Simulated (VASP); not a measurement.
# Ta (Im-3m) in VASP: single point with PBEsol

Aim: the single point of Ta with PBEsol.

Everything below comes from runs of VASP 6.6.1. Logs are shortened: lines on timing, memory, paths and dates and some standing lists are left out, and cuts for length are marked.

## Step 1: The cell of the first run

It takes space group Im-3m (No. 229, cubic). The conventional cell has a = 3.303 Å, b = 3.303 Å, c = 3.303 Å, α = 90.00°, β = 90.00°, γ = 90.00°. Within 3.8 Å of Ta (site symmetry m-3m) lie 14 Ta at 2.86 to 3.30 Å.

## Step 2: Single point, PBEsol

The input, INCAR:

```
SYSTEM = Ta
PREC = Accurate
ENCUT = 500
EDIFF = 1E-6
ISMEAR = 0
SIGMA = 0.1
LREAL = .False.
LASPH = .True.
NELM = 120
ALGO = Normal
ISIF = 2
LWAVE = .False.
LCHARG = .True.
GGA = PS
LELF = .True.
LVHAR = .True.
NBANDS = 12
GGA_COMPAT = .False.
```

The input, KPOINTS:

```
regular mesh
0
Gamma
  8 8 8
  0 0 0
```

The input, POSCAR:

```
Ta
1.0
   -1.6512800000      1.6512800000      1.6512800000
    1.6512800000     -1.6512800000      1.6512800000
    1.6512800000      1.6512800000     -1.6512800000
Ta
1
Direct
    0.0000000000      0.0000000000      0.0000000000
```

Potentials or basis: VASP PAW PBE potentials, release 64 (Ta_pv).

Command:

```bash
$ cat potpaw_PBE.64/Ta_pv/POTCAR > POTCAR
$ mpirun -np 1 vasp_std > vasp.out
```

OUTCAR:

```text
SYSTEM = Ta
   PREC = Accurate
   ENCUT = 500
   EDIFF = 1E-6
   ISMEAR = 0
   LREAL = .False.
   LASPH = .True.
   NELM = 120
   ISIF = 2
   GGA = PS

 ion  position               nearest neighbor table
   1  0.000  0.000  0.000-

  LATTYP: Found a body centered cubic cell.
 ALAT       =     3.3025600000

  Lattice vectors:

 A1 = (  -1.6512800000,   1.6512800000,   1.6512800000)
 A2 = (   1.6512800000,  -1.6512800000,   1.6512800000)
 A3 = (   1.6512800000,   1.6512800000,  -1.6512800000)

Analysis of symmetry for initial positions (statically):
=====================================================================
 Subroutine PRICEL returns:
 Original cell was already a primitive cell.

 Routine SETGRP: Setting up the symmetry group for a
 body centered cubic supercell.

 Subroutine GETGRP returns: Found 48 space group operations
 (whereof 48 operations were pure point group operations)
 out of a pool of 48 trial point group operations.

The static configuration has the point symmetry O_h .

Analysis of symmetry for dynamics (positions and initial velocities):
=====================================================================
 Subroutine PRICEL returns:
 Original cell was already a primitive cell.

 Routine SETGRP: Setting up the symmetry group for a
 body centered cubic supercell.

 Subroutine GETGRP returns: Found 48 space group operations
 (whereof 48 operations were pure point group operations)
 out of a pool of 48 trial point group operations.

The dynamic configuration has the point symmetry O_h .

 Subroutine INISYM returns: Found 48 space group operations
 (whereof 48 operations are pure point group operations),
 and found     1 'primitive' translations

----------------------------------------------------------------------------------------

                                     Primitive cell

  volume of cell :      18.0104

  direct lattice vectors                    reciprocal lattice vectors
    -1.651280000  1.651280000  1.651280000     0.000000000  0.302795407  0.302795407
     1.651280000 -1.651280000  1.651280000     0.302795407  0.000000000  0.302795407
     1.651280000  1.651280000 -1.651280000     0.302795407  0.302795407  0.000000000

  length of vectors
     2.860100858  2.860100858  2.860100858     0.428217371  0.428217371  0.428217371

  position of ions in fractional coordinates (direct lattice)
     0.000000000  0.000000000  0.000000000

  ion indices of the primitive-cell ions
   primitive index   ion index
                 1           1

----------------------------------------------------------------------------------------

 KPOINTS: regular mesh

Automatic generation of k-mesh.
 Grid dimensions read from file:
 generate k-points for:    8    8    8

 Generating k-lattice:

  Cartesian coordinates                     Fractional coordinates (reciprocal lattice)
     0.000000000  0.037849426  0.037849426     0.125000000  0.000000000  0.000000000
     0.037849426  0.000000000  0.037849426     0.000000000  0.125000000  0.000000000
     0.037849426  0.037849426  0.000000000     0.000000000  0.000000000  0.125000000

  Length of vectors
     0.053527171  0.053527171  0.053527171

  Shift w.r.t. Gamma in fractional coordinates (k-lattice)
     0.000000000  0.000000000  0.000000000

 Subroutine IBZKPT returns following result:
 ===========================================

 Found     29 irreducible k-points:

 Following reciprocal coordinates:
            Coordinates               Weight
  0.000000  0.000000  0.000000      1.000000
  0.125000  0.000000  0.000000     12.000000
  0.250000  0.000000  0.000000     12.000000
  0.375000  0.000000  0.000000     12.000000
  0.500000  0.000000  0.000000      6.000000
  0.125000  0.125000  0.000000     24.000000
[... 16 lines left out ...]
 -0.250000  0.250000  0.250000      6.000000
 -0.375000  0.375000  0.250000     24.000000
 [... further k-points ...]
   k-points           NKPTS =     29   k-points in BZ     NKDIM =     29   number of bands    NBANDS=     12
   number of dos      NEDOS =    301   number of ions     NIONS =      1
   total plane-waves  NPLWV =  13824
   dimension x,y,z NGX =    24 NGY =   24 NGZ =   24
   dimension x,y,z NGXF=    48 NGYF=   48 NGZF=   48
   ions per type =               1
   NGX,Y,Z   is equivalent  to a cutoff of  13.95, 13.95, 13.95 a.u.
   NGXF,Y,Z  is equivalent  to a cutoff of  27.90, 27.90, 27.90 a.u.
 SYSTEM =  Ta
   PREC   = accura    normal or accurate (medium, high low for compatibility)
   ISTART =      0    job   : 0-new  1-cont  2-samecut
   ICHARG =      2    charge: 1-file 2-atom 10-const
   ISPIN  =      1    spin polarized calculation?
   LNONCOLLINEAR =      F non collinear calculations
   LSORBIT =      F    spin-orbit coupling
   LASPH  =      T    aspherical Exc in radial PAW
   ENCUT  =  500.0 eV  36.75 Ry    6.06 a.u.   5.21  5.21  5.21*2*pi/ulx,y,z
   NELM   =    120;   NELMIN=  2; NELMDL= -5     # of ELM steps
   EDIFF  = 0.1E-05   stopping-criterion for ELM
   LREAL  =      F    real-space projection
   EDIFFG = 0.1E-04   stopping-criterion for IOM
   NSW    =      0    number of steps for IOM
   IBRION =     -1    ionic relax: 0-MD 1-quasi-New 2-CG
   NFREE  =      0    steps in history (QN), initial steepest desc. (CG)
   ISIF   =      2    stress and relaxation
   ISYM   =      2    0-nonsym 1-usesym 2-fastsym
   POTIM  = 0.5000    time-step for ionic-motion
   TEBEG  =    0.0;   TEEND  =   0.0 temperature during run
   PSTRESS=    0.0 pullay stress
   NELECT =      11.0000    total number of electrons
   NUPDOWN=      -1.0000    fix difference up-down
   EMIN   =  10.00;   EMAX   =-10.00  energy-range for DOS
   EFERMI =   0.00;   METHOD = LEGACY
   ISMEAR =     0;   SIGMA  =   0.10  broadening in eV -4-tet -1-fermi 0-gaus
   EFERMI_NEDOS =   21; number of points for ismear=-14 and -15
   IALGO  =     38    algorithm
   IMIX   =      4    mixing-type and parameters
     AMIX     =   0.40;   BMIX     =  1.00
     AMIX_MAG =   1.60;   BMIX_MAG =  1.00
  volume/ion in A,a.u.               =      18.01       121.54
  Fermi-wavevector in a.u.,A,eV,Ry     =   1.388988  2.624806 26.249534  1.929286
  Thomas-Fermi vector in A             =   2.513061
   LORBIT       =      0    0 simple, 1 ext, 2 COOP (PROOUT), +10 PAW based schemes
   GGA     = PS    functional components
   LHFCALC =     F    Hartree Fock is set to
   AEXX    =    0.0000 exact exchange contribution
   IVDW    =     0    specifies the selected vdW correction
   LEPSILON=     F    determine dielectric tensor
   LRPA    =     F    only Hartree local field effects (RPA)
 non-spin polarized calculation
 Gauss-broadening in eV      SIGMA  =   0.10
  energy-cutoff  :      500.00
  volume of cell :       18.01
 maximum number of plane-waves:       471
 NGX is ok and might be reduce to    24

 number of electron      11.0000002 magnetization

 Free energy of the ion-electron system (eV)
  ---------------------------------------------------
  ext. energy  EPLUGINS =         0.00000000
  ---------------------------------------------------
  free energy    TOTEN  =       -12.57488671 eV

  energy without entropy =      -12.57123151  energy(sigma->0) =      -12.57305911

 E-fermi :   5.3311     XC(G=0): -12.7243

 val. band max:        5.2361439566   @ k =   0.2500   0.0000   0.0000
 cond. band min:       5.3763500387   @ k =  -0.2500   0.2500   0.1250
 fundamental gap:      0.1402060821
 Fermi energy:         5.3311286918

 k-point     1 :       0.0000    0.0000    0.0000
  band No.  band energies     occupation
      1     -27.6769      2.00000
      2     -27.6769      2.00000
      3     -27.6769      2.00000
      4      -2.6099      2.00000
      5       6.0560      0.00000
      6       6.0560      0.00000
      7       6.0560      0.00000
      8       9.3234      0.00000
      9       9.3234      0.00000
     10      20.0199      0.00000
     11      20.3586      0.00000
     12      20.3586      0.00000

 k-point     2 :       0.1250    0.0000    0.0000
  band No.  band energies     occupation
      1     -27.8637      2.00000
      2     -27.7346      2.00000
      3     -27.6779      2.00000
      4      -1.9315      2.00000
      5       5.6344      0.00002
      6       5.8766      0.00000
      7       6.7360      0.00000
      8       8.7896      0.00000
      9       9.3371      0.00000
     10      20.0190      0.00000
     11      20.8899      0.00000
     12      21.5489      0.00000

 k-point     3 :       0.2500    0.0000    0.0000
  band No.  band energies     occupation
      1     -28.2940      2.00000
      2     -27.8715      2.00000
      3     -27.6805      2.00000
      4      -0.3109      2.00000
      5       4.7682      2.00000
      6       5.2361      1.82082
      7       8.6642      0.00000
      8       8.7411      0.00000
      9       9.5114      0.00000
     10      20.0112      0.00000
     11      20.5334      0.00000
     12      22.1093      0.00000
[... 286 lines left out ...]
 k-point    23 :      -0.2500    0.2500    0.2500
  band No.  band energies     occupation
      1     -28.3171      2.00000
      2     -28.0821      2.00000
      3     -28.0821      2.00000
      4       1.6055      2.00000
      5       4.3782      2.00000
      6       6.5858      0.00000
      7       6.5858      0.00000
      8       8.5305      0.00000
      9      10.3449      0.00000
     10      19.8840      0.00000
     11      20.1280      0.00000
     12      24.7578      0.00000

 k-point    24 :      -0.3750    0.3750    0.2500
  band No.  band energies     occupation
      1     -28.5605      2.00000
      2     -28.2262      2.00000
      3     -28.1180      2.00000
      4       2.4944      2.00000
      5       3.3404      2.00000
      6       6.5963      0.00000
      7       7.2803      0.00000
      8      10.7667      0.00000
      9      10.8443      0.00000
     10      19.3121      0.00000
     11      20.0494      0.00000
     12      21.6393      0.00000

 [... further k-points ...]

------------------------ aborting loop because EDIFF is reached ----------------------------------------

  FORCE on cell =-STRESS in cart. coord.  units (eV):
  Direction    XX          YY          ZZ          XY          YZ          ZX
  --------------------------------------------------------------------------------------
  -------------------------------------------------------------------------------------
  Total       -0.6422028     -0.6422028     -0.6422028      0.0000000      0.0000000      0.0000000
  in kB      -57.1295254    -57.1295254    -57.1295254      0.0000000      0.0000000      0.0000000
  external PRESSURE =     -57.1295254 kB  Pullay stress =       0.0000000 kB

 VOLUME and BASIS-vectors are now :
 -----------------------------------------------------------------------------
  energy-cutoff  :      500.00
  volume of cell :       18.01
      direct lattice vectors                 reciprocal lattice vectors
    -1.651280000  1.651280000  1.651280000     0.000000000  0.302795407  0.302795407
     1.651280000 -1.651280000  1.651280000     0.302795407  0.000000000  0.302795407
     1.651280000  1.651280000 -1.651280000     0.302795407  0.302795407  0.000000000

 POSITION                                       TOTAL-FORCE (eV/Angst)
 -----------------------------------------------------------------------------------
      0.00000      0.00000      0.00000         0.000000      0.000000      0.000000
 -----------------------------------------------------------------------------------
    total drift:                                0.000000      0.000000      0.000000

  FREE ENERGIE OF THE ION-ELECTRON SYSTEM (eV)
  ---------------------------------------------------
  free  energy   TOTEN  =       -12.5748867073 eV

  energy  without entropy=      -12.5712315148  energy(sigma->0) =      -12.57305911
```

It took 12 s on 1 thread of Intel Xeon 8481C, shared host; peak memory 0.14 GiB.

What came out:

```
Free energy            : -12.5749 eV
Pressure               : -5.7 GPa
Band gap on the k mesh : zero (an odd number of electrons rules out a gap without spin polarisation)
```

Levels at points of the mesh, in eV from the Fermi level:
```
           k point  band 2  band 3  band 4  band 5  band 6  band 7  band 8  band 9
(0.00, 0.00, 0.00)  -33.01  -33.01   -7.94    0.72    0.72    0.72    3.99    3.99
(0.50, 0.00, 0.00)  -33.39  -33.02   -4.40   -1.55    1.60    3.87    4.90    7.82
(0.50, 0.50, 0.50)  -33.83  -33.83   -3.82   -3.82    6.85    6.85    6.85    8.65
```

Caveat: the cell stands under tension; the PAW data sets were made with another functional, which shifts forces and pressure a little; spin-orbit coupling is left out, which moves the levels of the heavy elements.

The gap in the log of VASP goes by the Fermi energy; the results here count the filled bands.